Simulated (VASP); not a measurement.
Input of a VASP 6.6.1 run:

INCAR

```
SYSTEM = Ni
  PREC = Accurate
  ENCUT = 600
  EDIFF = 1E-6
  ISMEAR = 0
  SIGMA = 0.1
  LREAL = .FALSE.
  LASPH = .TRUE.
  NELM = 200
  ALGO = Normal
  ISIF = 2
  LWAVE = .FALSE.
  LCHARG = .FALSE.
  ISPIN = 2
  MAGMOM = 2 2 2 2
  LORBIT = 11
  LMAXMIX = 4
  GGA = PS
  NBANDS = 32
  GGA_COMPAT = .FALSE.
```

The input KPOINTS:

```
regular mesh
0
G
  6 6 6
  0 0 0
```

POSCAR

```
Ni
1.0
    1.3821097241     -4.3843359827      0.0000000000
    1.3821097241      4.3843359827      0.0000000000
    0.0000000000      0.0000000000      3.6577888770
Ni
4
Direct
    0.0980000000      0.9020000000      0.9100000000
    0.5980000000      0.4020000000      0.5900000000
    0.9020000000      0.0980000000      0.0900000000
    0.4020000000      0.5980000000      0.4100000000
```

Potentials or basis: VASP PAW PBE potentials, release 64 (Ni).

Run with:

```console
$ cat potpaw_PBE.64/Ni/POTCAR > POTCAR
$ mpirun -np 1 vasp_std > vasp.out
```

Question: Estimate the site moments.

Answer: Ni +0.68 μB.

Question: Estimate the net moment.

Answer: 2.82 μB per cell.

Stress tensor (GPa, compression positive):
```
131.17   0.00   0.00
  0.00  73.16   0.00
  0.00   0.00  99.52
```

Caveat: the k points lie up to 0.40 Å⁻¹ apart; the PAW data sets were made with another functional, which shifts forces and pressure a little.

Time and hardware: the PBEsol single point behind this (4 atoms in its input) took 6.5 min of wall time on one MPI rank of virtual AMD Turin. The host was shared with other jobs, which can slow a run.
